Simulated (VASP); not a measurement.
# Te2Mo in VASP: single point with PBEsol+D3(BJ)

Aim: the single point of Te2Mo with PBEsol+D3(BJ).

Program: VASP 6.6.1. These are calculated values, not measurements. Logs are shortened: lines on timing, memory, paths and dates and some standing lists are left out, and cuts for length are marked.

## 1. The cell of the first run

The cell holds a slab with vacuum, 3 atoms: a = 3.507 Å, b = 3.507 Å, c = 24.700 Å, α = 90.00°, β = 90.00°, γ = 120.00°.

## 2. Single point, PBEsol+D3(BJ)

INCAR

```
ALGO = Normal
DIPOL = 0.5 0.5 0.372
EDIFF = 1E-6
ENCUT = 400
GGA = PS
GGA_COMPAT = F
IDIPOL = 3
ISIF = 2
ISMEAR = 0
IVDW = 12
LASPH = T
LCHARG = T
LDIPOL = T
LELF = T
LREAL = F
LVACPOTAV = T
LVHAR = T
LWAVE = F
NBANDS = 20
NELM = 120
NELMDL = -8
PREC = Accurate
SIGMA = 0.04
```

KPOINTS

```
k-points
0
Gamma
  12 12 1
```

POSCAR

```
Te2Mo
1.0
    3.5068484569      0.0000000000      0.0000000000
   -1.7534242285      3.0370198509      0.0000000000
    0.0000000000      0.0000000000     24.7000000000
Te Mo
2 1
Direct
    0.6666666667      0.3333333333      0.2992597668
    0.6666666667      0.3333333333      0.4441715081
    0.3333333333      0.6666666667      0.3717652724
```

Potentials or basis: VASP PAW PBE potentials, release 64 (Te, Mo_sv).

The run is started by

```bash
> cat potpaw_PBE.64/Te/POTCAR potpaw_PBE.64/Mo_sv/POTCAR > POTCAR
> mpirun -np 1 vasp_std > vasp.out
```

OUTCAR:

```text
EDIFF = 1E-6
   ENCUT = 400
   GGA = PS
   ISIF = 2
   ISMEAR = 0
   IVDW = 12
   LASPH = T
   LREAL = F
   NELM = 120
   NELMDL = -8
   PREC = Accurate
 IVDW          = 12

 ion  position               nearest neighbor table
   1  0.667  0.333  0.299-   3 2.70   3 2.70   3 2.70   2 3.58
   2  0.667  0.333  0.444-   3 2.70   3 2.70   3 2.70   1 3.58
   3  0.333  0.667  0.372-   2 2.70   2 2.70   2 2.70   1 2.70   1 2.70   1 2.70

  LATTYP: Found a hexagonal cell.
 ALAT       =     3.5068484569
 C/A-ratio  =     7.0433610986

  Lattice vectors:

 A1 = (   3.5068484569,   0.0000000000,   0.0000000000)
 A2 = (  -1.7534242285,   3.0370198509,   0.0000000000)
 A3 = (   0.0000000000,   0.0000000000,  24.7000000000)

Analysis of symmetry for initial positions (statically):
=====================================================================
 Subroutine PRICEL returns:
 Original cell was already a primitive cell.

 Routine SETGRP: Setting up the symmetry group for a
 hexagonal supercell.

 Subroutine GETGRP returns: Found  6 space group operations
 (whereof  6 operations were pure point group operations)
 out of a pool of 24 trial point group operations.

The static configuration has the point symmetry C_3v.

Analysis of symmetry for dynamics (positions and initial velocities):
=====================================================================
 Subroutine PRICEL returns:
 Original cell was already a primitive cell.

 Routine SETGRP: Setting up the symmetry group for a
 hexagonal supercell.

 Subroutine GETGRP returns: Found  6 space group operations
 (whereof  6 operations were pure point group operations)
 out of a pool of 24 trial point group operations.

The dynamic configuration has the point symmetry C_3v.

 Subroutine INISYM returns: Found  6 space group operations
 (whereof  6 operations are pure point group operations),
 and found     1 'primitive' translations

----------------------------------------------------------------------------------------

                                     Primitive cell

  volume of cell :     263.0641

  direct lattice vectors                    reciprocal lattice vectors
     3.506848457  0.000000000  0.000000000     0.285156320  0.164635078  0.000000000
    -1.753424228  3.037019851  0.000000000     0.000000000  0.329270156  0.000000000
     0.000000000  0.000000000 24.700000000     0.000000000  0.000000000  0.040485830

  length of vectors
     3.506848457  3.506848457 24.700000000     0.329270156  0.329270156  0.040485830

  position of ions in fractional coordinates (direct lattice)
     0.666666667  0.333333333  0.299259767
     0.666666667  0.333333333  0.444171508
     0.333333333  0.666666667  0.371765272

  ion indices of the primitive-cell ions
   primitive index   ion index
                 1           1
                 2           2
                 3           3

----------------------------------------------------------------------------------------

 KPOINTS: k-points

Automatic generation of k-mesh.
 Grid dimensions read from file:
 generate k-points for:   12   12    1

 Generating k-lattice:

  Cartesian coordinates                     Fractional coordinates (reciprocal lattice)
     0.023763027  0.013719590  0.000000000     0.083333333  0.000000000  0.000000000
     0.000000000  0.027439180  0.000000000     0.000000000  0.083333333  0.000000000
     0.000000000  0.000000000  0.040485830     0.000000000  0.000000000  1.000000000

  Length of vectors
     0.027439180  0.027439180  0.040485830

  Shift w.r.t. Gamma in fractional coordinates (k-lattice)
     0.000000000  0.000000000  0.000000000

 Subroutine IBZKPT returns following result:
 ===========================================

 Found     19 irreducible k-points:

 Following reciprocal coordinates:
            Coordinates               Weight
  0.000000  0.000000  0.000000      1.000000
  0.083333  0.000000  0.000000      6.000000
  0.166667  0.000000  0.000000      6.000000
  0.250000  0.000000  0.000000      6.000000
  0.333333  0.000000  0.000000      6.000000
  0.416667 -0.000000  0.000000      6.000000
[... 11 lines left out ...]
  0.333333  0.250000  0.000000     12.000000
  0.333333  0.333333  0.000000      2.000000
   k-points           NKPTS =     19   k-points in BZ     NKDIM =     19   number of bands    NBANDS=     20
   number of dos      NEDOS =    301   number of ions     NIONS =      3
   total plane-waves  NPLWV =  93312
   dimension x,y,z NGX =    24 NGY =   24 NGZ =  162
   dimension x,y,z NGXF=    48 NGYF=   48 NGZF=  324
   ions per type =               2   1
   NGX,Y,Z   is equivalent  to a cutoff of  11.38, 11.38, 10.90 a.u.
   NGXF,Y,Z  is equivalent  to a cutoff of  22.75, 22.75, 21.81 a.u.
 SYSTEM =  unknown system
   PREC   = accura    normal or accurate (medium, high low for compatibility)
   ISTART =      0    job   : 0-new  1-cont  2-samecut
   ICHARG =      2    charge: 1-file 2-atom 10-const
   ISPIN  =      1    spin polarized calculation?
   LNONCOLLINEAR =      F non collinear calculations
   LSORBIT =      F    spin-orbit coupling
   LASPH  =      T    aspherical Exc in radial PAW
   ENCUT  =  400.0 eV  29.40 Ry    5.42 a.u.   5.72  5.72 40.28*2*pi/ulx,y,z
   NELM   =    120;   NELMIN=  2; NELMDL= -8     # of ELM steps
   EDIFF  = 0.1E-05   stopping-criterion for ELM
   LREAL  =      F    real-space projection
[... 7 lines left out ...]
   TEBEG  =    0.0;   TEEND  =   0.0 temperature during run
   PSTRESS=    0.0 pullay stress
   NELECT =      26.0000    total number of electrons
   NUPDOWN=      -1.0000    fix difference up-down
   EMIN   =  10.00;   EMAX   =-10.00  energy-range for DOS
   EFERMI =   0.00;   METHOD = LEGACY
   ISMEAR =     0;   SIGMA  =   0.04  broadening in eV -4-tet -1-fermi 0-gaus
   EFERMI_NEDOS =   21; number of points for ismear=-14 and -15
   IALGO  =     38    algorithm
   IMIX   =      4    mixing-type and parameters
     AMIX     =   0.40;   BMIX     =  1.00
     AMIX_MAG =   1.60;   BMIX_MAG =  1.00
  volume/ion in A,a.u.               =      87.69       591.75
  Fermi-wavevector in a.u.,A,eV,Ry     =   0.756912  1.430356  7.794993  0.572916
  Thomas-Fermi vector in A             =   1.855140
   LORBIT       =      0    0 simple, 1 ext, 2 COOP (PROOUT), +10 PAW based schemes
   GGA     = PS    functional components
   LHFCALC =     F    Hartree Fock is set to
   AEXX    =    0.0000 exact exchange contribution
   IVDW    =    12    specifies the selected vdW correction
   LEPSILON=     F    determine dielectric tensor
   LRPA    =     F    only Hartree local field effects (RPA)
 non-spin polarized calculation
 Gauss-broadening in eV      SIGMA  =   0.04
  energy-cutoff  :      400.00
  volume of cell :      263.06
 maximum number of plane-waves:      4804
 NGX is ok and might be reduce to    24
   NGX = 11   NGY = 11   NGZ = 81

 dipolmoment           0.000000      0.000000     -0.000000 electrons x Angstroem

 number of electron      26.0000001 magnetization

 dipolmoment           0.000000      0.000000      0.000211 electrons x Angstroem

 Free energy of the ion-electron system (eV)
  ---------------------------------------------------
  ext. energy  EPLUGINS =         0.00000000
  ---------------------------------------------------
  free energy    TOTEN  =       -19.61075792 eV

  energy without entropy =      -19.61075792  energy(sigma->0) =      -19.61075792

 E-fermi :  -0.9526     XC(G=0):  -3.4333

 val. band max:       -1.3250226096   @ k =   0.3333   0.3333   0.0000
 cond. band min:      -0.1722962962   @ k =   0.3333   0.3333   0.0000
 fundamental gap:      1.1527263134
 Fermi energy:        -0.9526258643

 k-point     1 :       0.0000    0.0000    0.0000
  band No.  band energies     occupation
      1     -61.8442      2.00000
      2     -36.0544      2.00000
      3     -35.9160      2.00000
      4     -35.9160      2.00000
      5     -14.0672      2.00000
      6     -13.0615      2.00000
[... 12 lines left out ...]
     19       3.3063      0.00000
     20       3.8120      0.00000

 k-point     2 :       0.0833    0.0000    0.0000
  band No.  band energies     occupation
      1     -61.8435      2.00000
      2     -36.0523      2.00000
      3     -35.9253      2.00000
      4     -35.9181      2.00000
      5     -13.9677      2.00000
      6     -12.9932      2.00000
[... 12 lines left out ...]
     19       3.4248      0.00000
     20       3.9380      0.00000

 k-point     3 :       0.1667    0.0000    0.0000
  band No.  band energies     occupation
      1     -61.8416      2.00000
      2     -36.0466      2.00000
      3     -35.9508      2.00000
      4     -35.9241      2.00000
      5     -13.6782      2.00000
      6     -12.7952      2.00000
[... 12 lines left out ...]
     19       3.7680      0.00000
     20       4.2705      0.00000

 k-point     4 :       0.2500    0.0000    0.0000
  band No.  band energies     occupation
      1     -61.8390      2.00000
      2     -36.0388      2.00000
      3     -35.9852      2.00000
      4     -35.9321      2.00000
      5     -13.2301      2.00000
      6     -12.4906      2.00000
[... 12 lines left out ...]
     19       4.3052      0.00000
     20       4.7994      0.00000

 k-point     5 :       0.3333    0.0000    0.0000
  band No.  band energies     occupation
      1     -61.8364      2.00000
      2     -36.0310      2.00000
      3     -36.0195      2.00000
      4     -35.9401      2.00000
      5     -12.6905      2.00000
      6     -12.1313      2.00000
[... 12 lines left out ...]
     19       4.6424      0.00000
     20       4.8019      0.00000
[... 238 lines left out ...]
      6     -11.5782      2.00000
[... 12 lines left out ...]
     19       5.6547      0.00000
     20       5.7931      0.00000

 k-point    17 :       0.2500    0.2500    0.0000
  band No.  band energies     occupation
      1     -61.8338      2.00000
      2     -36.0283      2.00000
      3     -36.0231      2.00000
      4     -35.9735      2.00000
      5     -12.0500      2.00000
      6     -11.7013      2.00000
[... 12 lines left out ...]
     19       5.1242      0.00000
     20       5.6864      0.00000

 k-point    18 :       0.3333    0.2500    0.0000
  band No.  band energies     occupation
      1     -61.8328      2.00000
      2     -36.0302      2.00000
      3     -36.0203      2.00000
      4     -35.9870      2.00000
      5     -11.7643      2.00000
      6     -11.5142      2.00000
[... 12 lines left out ...]
     19       4.6943      0.00000
     20       5.8743      0.00000

 k-point    19 :       0.3333    0.3333    0.0000
  band No.  band energies     occupation
      1     -61.8324      2.00000
      2     -36.0207      2.00000
      3     -36.0192      2.00000
      4     -36.0021      2.00000
      5     -11.6618      2.00000
      6     -11.4429      2.00000
[... 12 lines left out ...]
     19       3.8699      0.00000
     20       6.0804      0.00000

------------------------ aborting loop because EDIFF is reached ----------------------------------------

 Edisp (eV)   -1.04457

 E8    (eV) :    -0.7391

  FORCE on cell =-STRESS in cart. coord.  units (eV):
  Direction    XX          YY          ZZ          XY          YZ          ZX
  --------------------------------------------------------------------------------------
  -------------------------------------------------------------------------------------
  Total      -1.30940    -1.30940     0.09969     0.00000     0.00000    -0.00000
  in kB      -7.97481    -7.97481     0.60716     0.00000     0.00000    -0.00000
  external pressure =       -5.11 kB  Pullay stress =        0.00 kB

 VOLUME and BASIS-vectors are now :
 -----------------------------------------------------------------------------
  energy-cutoff  :      400.00
  volume of cell :      263.06
      direct lattice vectors                 reciprocal lattice vectors
     3.506848457  0.000000000  0.000000000     0.285156320  0.164635078  0.000000000
    -1.753424228  3.037019851  0.000000000     0.000000000  0.329270156  0.000000000
     0.000000000  0.000000000 24.700000000     0.000000000  0.000000000  0.040485830

 POSITION                                       TOTAL-FORCE (eV/Angst)
 -----------------------------------------------------------------------------------
      1.75342      1.01234      7.39172         0.000000      0.000000     -0.043428
      1.75342      1.01234     10.97104        -0.000000      0.000000      0.071649
     -0.00000      2.02468      9.18260         0.000000     -0.000000     -0.028221
 -----------------------------------------------------------------------------------
    total drift:                                0.000000     -0.000000     -0.000158

  FREE ENERGIE OF THE ION-ELECTRON SYSTEM (eV)
  ---------------------------------------------------
  free  energy   TOTEN  =       -20.6553266818 eV

  energy  without entropy=      -20.6553266818  energy(sigma->0) =      -20.65532668

 vacuum level on the upper side and lower side of the slab         3.651         3.648
```

Wall time 2.1 min (1 thread of Intel Xeon 8481C, shared host); peak memory 0.31 GiB.

Results:

| Item | Value |
| --- | --- |
| Free energy | -20.6553 eV |
| Largest force | 0.072 eV/Å |
| Band gap on the k mesh | 1.15 eV |
| Dispersion energy per atom | -0.348 eV |

Forces on the atoms (eV/Å):
```
Te   0.000  0.000 -0.043
Te   0.000  0.000  0.072
Mo   0.000  0.000 -0.028
```

Caveat: the PAW data sets were made with another functional, which shifts forces and pressure a little; spin-orbit coupling is left out, which moves the levels of the heavy elements.
